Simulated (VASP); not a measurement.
Na2IF, 4 atoms in the cell. The structure is trigonal, space group R-3m (No. 166). The conventional cell has a = 3.957 Å, b = 3.957 Å, c = 19.044 Å, α = 90.00°, β = 90.00°, γ = 120.00°. F (site symmetry -3m) has 6 Na at 2.56 Å within 3.4 Å. Within 4.0 Å of I (site symmetry -3m) lie 6 Na at 3.05 Å and 6 F at 3.91 Å and 6 I at 3.96 Å. Na (site symmetry 3m) has 3 F at 2.56 Å and 3 I at 3.05 Å and 3 Na at 3.25 Å within 3.4 Å. 

- Program: VASP 6.6.1
- Task: single point
- Functional: r2SCAN
- Potentials or basis: VASP PAW PBE potentials, release 64 (F, I, Na_pv)
- Cutoff: 520 eV
- k mesh: 6 × 6 × 6
- Occupations: gaussian, width 0.01 eV
- Spin: no spin polarisation
- Dipole correction: no
- Further INCAR settings: ALGO = Normal; EDIFF = 1e-06; NBANDS = 22

Potentials or basis: VASP PAW PBE potentials, release 64 (F, I, Na_pv).

Command:

```console
$ cat potpaw_PBE.64/F/POTCAR potpaw_PBE.64/I/POTCAR potpaw_PBE.64/Na_pv/POTCAR > POTCAR
$ cp INCAR.step1 INCAR
$ mpirun -np 1 vasp_std > vasp.out
$ cp INCAR.step2 INCAR
$ mpirun -np 1 vasp_std > vasp.out
```

Hardware: 1 thread of Intel Xeon 8259CL, on a shared host.

Question: How long does it take, and how much memory?

Answer: Run time: 19 min on 1 thread of Intel Xeon 8259CL (shared host), peak memory 0.42 GiB. Counts: k points 32.
